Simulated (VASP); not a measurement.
# ScAl3N4 (P1) in VASP: notebook

Runs on ScAl3N4. Level: r2SCAN. Tasks: single point.

Program: VASP 6.6.1. These are calculated values, not measurements. Logs are shortened: lines on timing, memory, paths and dates and some standing lists are left out, and cuts for length are marked.

### 1 The cell of the first run

The typed cell holds 16 atoms: a = 5.578 Å, b = 5.902 Å, c = 6.513 Å, α = 106.01°, β = 89.96°, γ = 118.12°.

### 2 Single point, r2SCAN (atoms moved along the polar distortion)

Input file POSCAR:

```
ScAl3N4
1.0
    4.8312459312     -2.7870815656     -0.0047364686
   -3.2259568634     -0.0174676097     -4.9425476815
    3.2583033716      5.6390760687     -0.0013518177
Sc Al N
2 6 8
Direct
    0.3484266500      0.0345543917      0.0011250771
    0.9406710757      0.5241862591      0.1335690181
    0.8198907668     -0.0110666080      0.2549190680
    0.3347072635      0.0012909557      0.5071964005
    0.8401458572      0.0030717450      0.7419840855
    0.4070272057      0.4913851363      0.3868667281
    0.9173747197      0.4979755752      0.6240884428
    0.4190716590      0.5131116408      0.8648762390
    0.5991169584      0.5931215113      0.1518635041
    0.1562545831      0.6199080950      0.4288839814
    0.6497939482      0.6158259062      0.6493912410
    0.1480847913      0.6175683520      0.8833521125
    0.7522873870      0.1026435873      0.0256596807
    0.2015539870      0.0963682531      0.2956718253
    0.7167365190      0.1118768037      0.5274602140
    0.2208566283      0.1321783955      0.7590923820
```

Input file INCAR.step1:

```
SYSTEM = ScAl3N4
PREC = Accurate
ENCUT = 520
ISMEAR = 0
SIGMA = 0.01
LREAL = Auto
LASPH = .TRUE.
NELM = 100
NBANDS = 54
GGA = PE
ALGO = Normal
EDIFF = 1E-4
LWAVE = .TRUE.
LCHARG = .FALSE.
KPAR = 4
```

Input file INCAR.step2:

```
SYSTEM = ScAl3N4
PREC = Accurate
ENCUT = 520
EDIFF = 1E-6
ISMEAR = 0
SIGMA = 0.01
LREAL = Auto
LASPH = .TRUE.
NELM = 100
ALGO = Normal
ISIF = 2
LWAVE = .FALSE.
LCHARG = .TRUE.
METAGGA = R2SCAN
LMIXTAU = .TRUE.
LVHAR = .TRUE.
NBANDS = 54
ISTART = 1
KPAR = 4
```

Input file KPOINTS:

```
regular mesh
0
G
  6 6 6
  0 0 0
```

Potentials or basis: VASP PAW PBE potentials, release 64 (Sc_sv, Al, N).

Started as:

```console
> cat potpaw_PBE.64/Sc_sv/POTCAR potpaw_PBE.64/Al/POTCAR potpaw_PBE.64/N/POTCAR > POTCAR
> cp INCAR.step1 INCAR
> mpirun -np 4 vasp_std > vasp.out
> cp INCAR.step2 INCAR
> mpirun -np 4 vasp_std > vasp.out
```

OUTCAR:

```text
SYSTEM = ScAl3N4
   PREC = Accurate
   ENCUT = 520
   EDIFF = 1E-6
   ISMEAR = 0
   LREAL = Auto
   LASPH = .TRUE.
   NELM = 100
   ISIF = 2
   METAGGA = R2SCAN
   ISTART = 1

 ion  position               nearest neighbor table
   1  0.348  0.035  0.001-  16 2.05  12 2.06  13 2.09  14 2.09   6 3.02   8 3.04   2 3.10   2 3.16
                             4 3.17   8 3.17   5 3.20   7 3.22   3 3.26   5 3.27   3 3.31   4 3.35
   2  0.941  0.524  0.134-  12 2.05  10 2.06  13 2.09   9 2.12   4 3.01   3 3.02   1 3.10   1 3.16
                             6 3.19   8 3.21   5 3.21   3 3.23   7 3.24   7 3.28   6 3.35   8 3.36
   3  0.820  0.989  0.255-  13 1.90  14 1.91  15 1.92   9 1.96   2 3.02   8 3.08   7 3.10   6 3.11
                             6 3.11   5 3.15   4 3.18   2 3.23   1 3.26   4 3.27   1 3.31
   4  0.335  0.001  0.507-  16 1.86  10 1.89  14 1.89  15 1.90   2 3.01   6 3.05   7 3.09   7 3.09
                             8 3.09   6 3.11   5 3.16   1 3.17   3 3.18   5 3.20   3 3.27   1 3.35
   5  0.840  0.003  0.742-  16 1.88  11 1.92  13 1.92  15 1.94   7 3.06   8 3.06   6 3.10   7 3.10
                             8 3.11   3 3.15   4 3.16   4 3.20   1 3.20   2 3.21   1 3.27
   6  0.407  0.491  0.387-  10 1.87  11 1.92   9 1.94  14 1.95   1 3.02   4 3.05   8 3.08   5 3.10
                             4 3.11   3 3.11   3 3.11   7 3.15   2 3.19   7 3.22   2 3.35
   7  0.917  0.498  0.624-  12 1.87  10 1.87  15 1.91  11 1.91   5 3.06   4 3.09   4 3.09   3 3.10
                             5 3.10   6 3.15   8 3.16   8 3.22   6 3.22   1 3.22   2 3.24   2 3.28
   8  0.419  0.513  0.865-  12 1.88  16 1.89  11 1.93   9 1.95   1 3.04   5 3.06   6 3.08   3 3.08
                             4 3.09   5 3.11   7 3.16   1 3.17   2 3.21   7 3.22   2 3.36
   9  0.599  0.593  0.152-   6 1.94   8 1.95   3 1.96   2 2.12
  10  0.156  0.620  0.429-   6 1.87   7 1.87   4 1.89   2 2.06
  11  0.650  0.616  0.649-   7 1.91   5 1.92   6 1.92   8 1.93
  12  0.148  0.618  0.883-   7 1.87   8 1.88   2 2.05   1 2.06
  13  0.752  0.103  0.026-   3 1.90   5 1.92   2 2.09   1 2.09
  14  0.202  0.096  0.296-   4 1.89   3 1.91   6 1.95   1 2.09
  15  0.717  0.112  0.527-   4 1.90   7 1.91   3 1.92   5 1.94
  16  0.221  0.132  0.759-   4 1.86   5 1.88   8 1.89   1 2.05

  LATTYP: Found a triclinic cell.
 ALAT       =     5.9021928455
 B/A-ratio  =     0.9449919692
 C/A-ratio  =     1.1034433319
 COS(alpha) =     0.0006911601
 COS(beta)  =     0.2758357411
 COS(gamma) =     0.4712476542

  Lattice vectors:

 A1 = (   3.2259568634,   0.0174676097,   4.9425476815)
 A2 = (   4.8312459312,  -2.7870815656,  -0.0047364686)
 A3 = (   3.2583033716,   5.6390760687,  -0.0013518177)

Analysis of symmetry for initial positions (statically):
=====================================================================
 Subroutine PRICEL returns:
 Original cell was already a primitive cell.

 Routine SETGRP: Setting up the symmetry group for a
 triclinic supercell.

 Subroutine GETGRP returns: Found  1 space group operations
 (whereof  1 operations were pure point group operations)
 out of a pool of  2 trial point group operations.

The static configuration has the point symmetry C_1 .

Analysis of symmetry for dynamics (positions and initial velocities):
=====================================================================
 Subroutine PRICEL returns:
 Original cell was already a primitive cell.

 Routine SETGRP: Setting up the symmetry group for a
 triclinic supercell.

 Subroutine GETGRP returns: Found  1 space group operations
 (whereof  1 operations were pure point group operations)
 out of a pool of  2 trial point group operations.

The dynamic configuration has the point symmetry C_1 .

 Subroutine INISYM returns: Found  1 space group operations
 (whereof  1 operations are pure point group operations),
 and found     1 'primitive' translations

----------------------------------------------------------------------------------------

                                     Primitive cell

  volume of cell :     179.6358

  direct lattice vectors                    reciprocal lattice vectors
     4.831245931 -2.787081566 -0.004736469     0.155155174 -0.089674104 -0.100951481
    -3.225956863 -0.017467610 -4.942547681    -0.000169660  0.000049555 -0.202214246
     3.258303372  5.639076069 -0.001351818     0.076684045  0.133013248 -0.050521079

  length of vectors
     5.577524839  5.902192846  6.512735339     0.205683676  0.202214323  0.161633370

  position of ions in fractional coordinates (direct lattice)
     0.348426650  0.034554392  0.001125077
     0.940671076  0.524186259  0.133569018
     0.819890767  0.988933392  0.254919068
     0.334707264  0.001290956  0.507196400
     0.840145857  0.003071745  0.741984086
     0.407027206  0.491385136  0.386866728
[... 8 lines left out ...]
     0.716736519  0.111876804  0.527460214
[... 35 lines left out ...]

  Length of vectors
     0.034280613  0.033702387  0.026938895

  Shift w.r.t. Gamma in fractional coordinates (k-lattice)
     0.000000000  0.000000000  0.000000000

 Subroutine IBZKPT returns following result:
 ===========================================

 Found    112 irreducible k-points:

 Following reciprocal coordinates:
            Coordinates               Weight
  0.000000  0.000000  0.000000      1.000000
  0.166667 -0.000000  0.000000      2.000000
  0.333333 -0.000000  0.000000      2.000000
  0.500000  0.000000  0.000000      1.000000
  0.000000  0.166667 -0.000000      2.000000
  0.166667  0.166667  0.000000      2.000000
[... 16 lines left out ...]
  0.333333 -0.000000  0.166667      2.000000
  0.500000 -0.000000  0.166667      2.000000
 [... further k-points ...]
   k-points           NKPTS =    112   k-points in BZ     NKDIM =    112   number of bands    NBANDS=     54
   number of dos      NEDOS =    301   number of ions     NIONS =     16
   total plane-waves  NPLWV =  96768
   dimension x,y,z NGX =    42 NGY =   48 NGZ =   48
   dimension x,y,z NGXF=    84 NGYF=   96 NGZF=   96
   ions per type =               2   6   8
   NGX,Y,Z   is equivalent  to a cutoff of  12.52, 13.52, 12.25 a.u.
   NGXF,Y,Z  is equivalent  to a cutoff of  25.04, 27.04, 24.51 a.u.
 SYSTEM =  ScAl3N4
   PREC   = accura    normal or accurate (medium, high low for compatibility)
   ISTART =      1    job   : 0-new  1-cont  2-samecut
   ICHARG =      0    charge: 1-file 2-atom 10-const
   ISPIN  =      1    spin polarized calculation?
   LNONCOLLINEAR =      F non collinear calculations
   LSORBIT =      F    spin-orbit coupling
   LASPH  =      T    aspherical Exc in radial PAW
   ENCUT  =  520.0 eV  38.22 Ry    6.18 a.u.  10.37 10.97 12.11*2*pi/ulx,y,z
   NELM   =    100;   NELMIN=  2; NELMDL=  0     # of ELM steps
   EDIFF  = 0.1E-05   stopping-criterion for ELM
   LREAL  =      T    real-space projection
   EDIFFG = 0.1E-04   stopping-criterion for IOM
   NSW    =      0    number of steps for IOM
   IBRION =     -1    ionic relax: 0-MD 1-quasi-New 2-CG
   NFREE  =      0    steps in history (QN), initial steepest desc. (CG)
   ISIF   =      2    stress and relaxation
   ISYM   =      2    0-nonsym 1-usesym 2-fastsym
   POTIM  = 0.5000    time-step for ionic-motion
   TEBEG  =    0.0;   TEEND  =   0.0 temperature during run
   PSTRESS=    0.0 pullay stress
   NELECT =      80.0000    total number of electrons
   NUPDOWN=      -1.0000    fix difference up-down
   EMIN   =  10.00;   EMAX   =-10.00  energy-range for DOS
   EFERMI =   0.00;   METHOD = LEGACY
   ISMEAR =     0;   SIGMA  =   0.01  broadening in eV -4-tet -1-fermi 0-gaus
   EFERMI_NEDOS =   21; number of points for ismear=-14 and -15
   IALGO  =     38    algorithm
   IMIX   =      4    mixing-type and parameters
     AMIX     =   0.40;   BMIX     =  1.00
     AMIX_MAG =   1.60;   BMIX_MAG =  1.00
  volume/ion in A,a.u.               =      11.23        75.77
  Fermi-wavevector in a.u.,A,eV,Ry     =   1.250184  2.362505 21.265354  1.562959
  Thomas-Fermi vector in A             =   2.384190
   LORBIT       =      0    0 simple, 1 ext, 2 COOP (PROOUT), +10 PAW based schemes
   METAGGA = R2SCAN    functional components
   LHFCALC =     F    Hartree Fock is set to
   AEXX    =    0.0000 exact exchange contribution
   IVDW    =     0    specifies the selected vdW correction
   LEPSILON=     F    determine dielectric tensor
   LRPA    =     F    only Hartree local field effects (RPA)
 non-spin polarized calculation
 Gauss-broadening in eV      SIGMA  =   0.01
  energy-cutoff  :      520.00
  volume of cell :      179.64
 maximum number of plane-waves:      4865
 NGX is ok and might be reduce to    42

 number of electron      79.9999996 magnetization

 Free energy of the ion-electron system (eV)
  ---------------------------------------------------
  ext. energy  EPLUGINS =         0.00000000
  ---------------------------------------------------
  free energy    TOTEN  =      -163.09710599 eV

  energy without entropy =     -163.09710599  energy(sigma->0) =     -163.09710599

 E-fermi :   5.1351     XC(G=0): -11.4182

 val. band max:        5.0723332870   @ k =   0.0000   0.0000   0.0000
 cond. band min:       8.9879333144   @ k =   0.0000  -0.3333   0.3333
 fundamental gap:      3.9156000274
 Fermi energy:         5.1351254275

 k-point     1 :       0.0000    0.0000    0.0000
  band No.  band energies     occupation
      1     -43.8223      2.00000
      2     -43.7394      2.00000
      3     -21.8160      2.00000
      4     -21.6497      2.00000
      5     -21.6259      2.00000
      6     -21.5606      2.00000
[... 1309 lines left out ...]
     51      12.6286      0.00000
     52      12.7708      0.00000

 [... further k-points ...]

 [bands above 52 left out]

------------------------ aborting loop because EDIFF is reached ----------------------------------------

  FORCE on cell =-STRESS in cart. coord.  units (eV):
  Direction    XX          YY          ZZ          XY          YZ          ZX
  --------------------------------------------------------------------------------------
  -------------------------------------------------------------------------------------
  Total        0.1718049      0.1814436      0.1082364      0.0172677     -0.0019281      0.0160533
  in kB        1.5323327      1.6183012      0.9653637      0.1540112     -0.0171965      0.1431798
  external PRESSURE =       1.3719992 kB  Pullay stress =       0.0000000 kB

 VOLUME and BASIS-vectors are now :
 -----------------------------------------------------------------------------
  energy-cutoff  :      520.00
  volume of cell :      179.64
      direct lattice vectors                 reciprocal lattice vectors
     4.831245931 -2.787081566 -0.004736469     0.155155174 -0.089674104 -0.100951481
    -3.225956863 -0.017467610 -4.942547681    -0.000169660  0.000049555 -0.202214246
     3.258303372  5.639076069 -0.001351818     0.076684045  0.133013248 -0.050521079

 POSITION                                       TOTAL-FORCE (eV/Angst)
 -----------------------------------------------------------------------------------
      1.57553     -0.96535     -0.17244         0.008113      0.009292     -0.033974
      3.28882     -1.87768     -2.59545        -0.015079      0.014547     -0.020237
      1.60144     -0.86487     -4.89208         0.002041     -0.001606     -0.001426
      3.26549      1.92724     -0.00865        -0.004092     -0.002275      0.004874
      6.46665      1.84250     -0.02016         0.001605      0.000737      0.004733
      1.64179      1.03857     -2.43115         0.000224     -0.001939      0.004746
[... 8 lines left out ...]
      4.82045      0.97483     -0.55706        -0.001373      0.002112     -0.002445
      3.11396      3.66273     -0.65537        -0.077449     -0.046545     -0.020743
 -----------------------------------------------------------------------------------
    total drift:                               -0.003509      0.005054     -0.010278

  FREE ENERGIE OF THE ION-ELECTRON SYSTEM (eV)
  ---------------------------------------------------
  free  energy   TOTEN  =      -163.0971059931 eV

  energy  without entropy=     -163.0971059931  energy(sigma->0) =     -163.09710599
```

It took 31 min on 4 MPI ranks of Oxide Virtual Turin-like, shared host; peak memory 0.75 GiB.

What came out:

```
Free energy            : -163.0971 eV
Pressure               : 0.1 GPa
Largest force          : 0.114 eV/Å
Band gap on the k mesh : 3.92 eV (least direct gap 4.25 eV)
```

Forces on the atoms (eV/Å):
```
Sc   0.008  0.009 -0.034
Sc  -0.015  0.015 -0.020
Al   0.002 -0.002 -0.001
Al  -0.004 -0.002  0.005
Al   0.002  0.001  0.005
Al   0.000 -0.002  0.005
Al  -0.004  0.002  0.004
Al   0.004 -0.002  0.004
N   -0.065  0.037 -0.024
N    0.075  0.049 -0.022
N    0.003  0.001  0.001
N   -0.006 -0.097  0.059
N    0.075 -0.044  0.063
N    0.004  0.081 -0.021
N   -0.001  0.002 -0.002
N   -0.077 -0.047 -0.021
```

Levels at points of the mesh, in eV from the valence-band top:
```tsv
k point	band 38	band 39	band 40	band 41	band 42	band 43
(0.00, 0.00, 0.00)	-0.50	-0.37	0.00	4.25	4.58	4.77
(0.50, 0.00, 0.00)	-0.47	-0.35	-0.26	4.54	4.68	4.83
(0.00, 0.50, 0.00)	-0.67	-0.37	-0.29	4.25	4.57	4.83
(0.50, 0.50, 0.00)	-0.44	-0.36	-0.20	4.49	4.55	4.93
(0.00, 0.00, 0.50)	-0.44	-0.31	-0.19	4.62	4.84	5.01
(0.50, 0.00, 0.50)	-0.52	-0.29	-0.19	4.55	4.75	4.91
(0.00, 0.50, 0.50)	-0.67	-0.55	-0.52	4.01	4.27	5.15
(0.50, 0.50, 0.50)	-0.52	-0.34	-0.19	4.48	4.79	4.94
```

Caveat: the cell differs from its parent crystal (atoms moved along the polar distortion); the PAW data sets were made with another functional, which shifts forces and pressure a little. A k mesh can miss the band edges.

(Part 1 of 2 ends here.)
